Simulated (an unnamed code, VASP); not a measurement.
One calculation of AlN, two programs

Contents of INCAR:

```
SYSTEM = AlN
PREC     = Accurate       ! precision mode
ENCUT    = 600            ! plane-wave cutoff, eV
EDIFF    = 1E-6           ! SCF threshold, eV
ISMEAR   = 0              ! smearing method
SIGMA    = 0.01           ! smearing width, eV
LREAL    = .FALSE.        ! projectors in reciprocal space
LASPH    = .TRUE.         ! aspherical terms in the spheres
NELM     = 120            ! most SCF steps
ALGO     = Normal         ! electronic algorithm
ISIF     = 2              ! what is computed and relaxed
LWAVE    = .FALSE.        ! write WAVECAR
LCHARG   = .TRUE.         ! write CHGCAR
GGA      = RP             ! functional
LELF     = .TRUE.         ! ELF
LVHAR    = .TRUE.       
NBANDS   = 16             ! bands
GGA_COMPAT= .FALSE.
```

KPOINTS

```
Automatic mesh
0
G
  12 12 4
  0 0 0
```

Contents of POSCAR:

```
AlN
1.0
    3.1130000000      0.0000000000      0.0000000000
   -1.5565000000      2.6959370820      0.0000000000
    0.0000000000      0.0000000000      4.9810000000
Al N
2 2
Direct
    0.3333333333      0.6666666667      0.0000000000
    0.6666666667      0.3333333333      0.5000000000
    0.3333333333      0.6666666667      0.3800000000
    0.6666666667      0.3333333333      0.8800000000
```

Input for the unnamed code:

```yaml
crystal:
  lattice:
    a: 3.113
    b: 3.113
    c: 4.981
    alpha: 90.0
    beta: 90.0
    gamma: 120.0
  space_group: 186
  atoms:
    - { symbol: Al, position: [0.3333333333333333, 0.6666666666666666, 0.0] }
    - { symbol: "N", position: [0.3333333333333333, 0.6666666666666666, 0.38] }
kpoints:
  mp_grid:
    grid: [12, 12, 4]
hamiltonian:
  xc: rpbe
  pseudopotentials:
    kind: paw
scf:
  occupations:
    method: fixed
output:
  forces: true
  stress: true
```

Alike in both runs: task single point; functional RPBE; k mesh 12 × 12 × 4; no spin polarisation.

```csv
,VASP,unnamed code
version,VASP 6.6.1,unnamed code
potentials or method,"VASP PAW PBE potentials, release 64 (Al, N), cutoff 600 eV","plane waves, PAW"
occupations,"gaussian, width 0.01 eV",fixed
valence electrons in the cell,16,16
```

```csv
,VASP,unnamed code,unnamed code less VASP
pressure (GPa),6.6,7.4,+0.74
"traceless stress, the component that is largest in VASP (GPa)",1.02,0.97,-0.050
rms of the force components (eV/Å),0.079,0.079,+0.0007
```

VASP's potentials were made for PBE, not for RPBE. Atom by atom the forces differ by 0.001 eV/Å (rms over components).
